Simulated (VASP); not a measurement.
Wanted: the native input for a VASP 6.6.1 run.

* Task: relaxation of cell and atoms
* Functional: LDA
* Potentials or basis: VASP PAW LDA potentials, release 64 (Pb_d, O)
* Cutoff: 600 eV
* k mesh: 6 × 6 × 6
* Occupations: fermi-dirac, width 0.05 eV
* Spin: no spin polarisation
* Target pressure: 20 GPa
* Dipole correction: no
* Further INCAR settings: ALGO = Normal; EDIFF = 1e-07; IBRION = 2; EDIFFG = -0.03; NSW = 80; ISIF = 3

The structure of PbO2 lies in POSCAR:

```
PbO2
1.0
    0.0000000000      2.5700000000      2.5700000000
    2.5700000000      0.0000000000      2.5700000000
    2.5700000000      2.5700000000      0.0000000000
Pb O
1 2
Direct
    0.0000000000      0.0000000000      0.0000000000
    0.2500000000      0.2500000000      0.2500000000
    0.7500000000      0.7500000000      0.7500000000
```

These files were run (other wordings do the same):

INCAR

```
  PREC = Accurate
  ENCUT = 600
  EDIFF = 1E-7
  ISMEAR = -1
  SIGMA = 0.05
  LREAL = F
  LASPH = T
  NELM = 120
  ALGO = Normal
  ISIF = 3
  LWAVE = F
  LCHARG = F
  IBRION = 2
  NSW = 80
  EDIFFG = -0.03
  PSTRESS = 200.0
  GGA_COMPAT = F
  NELMIN = 4
```

KPOINTS

```
Automatic mesh
0
Gamma
  6 6 6
```

Potentials or basis: VASP PAW LDA potentials, release 64 (Pb_d, O).

Command:

```bash
$ cat potpaw_LDA.64/Pb_d/POTCAR potpaw_LDA.64/O/POTCAR > POTCAR
$ mpirun -np 1 vasp_std > vasp.out
```

Results of the run:

* Relaxed volume: 11.17 Å³/atom
* Relaxed cell: a = 3.618 Å, b = 3.618 Å, c = 3.618 Å, α = 60.00°, β = 60.00°, γ = 60.00°
* Space group after relaxing (to 0.1 Å): Fm-3m (No. 225)
* Energy change on relaxing (the run minimises the enthalpy): +17.2 meV/atom
* Ionic steps: 3
* Pressure after relaxing: 20.0 GPa
* Band gap on the k mesh: zero (bands 13 and 14 overlap by 1.35 eV)

Caveat: the cell is relaxed towards a set pressure, so the run minimises the enthalpy, not the energy; spin-orbit coupling is left out, which moves the levels of the heavy elements.

Wall time 31 s on 1 thread of Intel(R) Xeon(R) Processor (Emerald Rapids), with other jobs on the host, peak memory 0.16 GiB.
